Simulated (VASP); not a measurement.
Here is a VASP 6.6.1 calculation.

File POSCAR:

```
Na
1.0
    4.2800000000      0.0000000000      0.0000000000
    0.0000000000      4.2800000000      0.0000000000
    0.0000000000      0.0000000000      4.2800000000
Na
2
Direct
    0.0000000000      0.0000000000      0.0000000000
    0.5000000000      0.5000000000      0.5000000000
```

Contents of INCAR.step1:

```
ALGO = Normal ; EDIFF = 1E-4
ENCUT = 600 ; GGA = PE
ISMEAR = -1 ; LASPH = True
LCHARG = False ; LREAL = False
LWAVE = True ; NELM = 80
PREC = Accurate ; SIGMA = 0.1
```

Contents of INCAR.step2:

```
ALGO = Normal ; EDIFF = 1E-6
EDIFFG = -0.01 ; ENCUT = 600
IBRION = 2 ; ISIF = 3
ISMEAR = -1 ; ISTART = 1
LASPH = True ; LCHARG = False
LMIXTAU = True ; LREAL = False
LWAVE = False ; METAGGA = R2SCAN
NELM = 80 ; NSW = 80
PREC = Accurate ; SIGMA = 0.1
```

File KPOINTS:

```
k-points
0
Gamma
  6 6 6
```

Potentials or basis: VASP PAW PBE potentials, release 64 (Na_pv).

Launch:

```sh
$ cat potpaw_PBE.64/Na_pv/POTCAR > POTCAR
$ cp INCAR.step1 INCAR
$ mpirun -np 1 vasp_std > vasp.out
$ cp INCAR.step2 INCAR
$ mpirun -np 1 vasp_std > vasp.out
```

Task: What does it give for the relaxed cell?

Result: a = 4.205 Å, b = 4.205 Å, c = 4.205 Å, α = 90.00°, β = 90.00°, γ = 90.00°.

Task: Estimate the band gap on the k mesh.

Result: Zero (bands 7 and 8 overlap by 4.02 eV).

Final structure:
```cif
data_structure
_symmetry_space_group_name_H-M 'P 1'
_symmetry_Int_Tables_number 1
_cell_length_a 4.2052
_cell_length_b 4.2052
_cell_length_c 4.2052
_cell_angle_alpha 90.000
_cell_angle_beta 90.000
_cell_angle_gamma 90.000
_cell_volume 74.36
loop_
_atom_site_label
_atom_site_type_symbol
_atom_site_fract_x
_atom_site_fract_y
_atom_site_fract_z
_atom_site_occupancy
Na1 Na 0.00000 0.00000 0.00000 1
Na2 Na 0.50000 0.50000 0.50000 1
```

Time and hardware: the r2SCAN cell relaxation behind this (2 atoms in its input) needed 3.1 min of wall time on one MPI rank of Intel Xeon Platinum 8488C (Sapphire Rapids). The host was shared with other jobs.
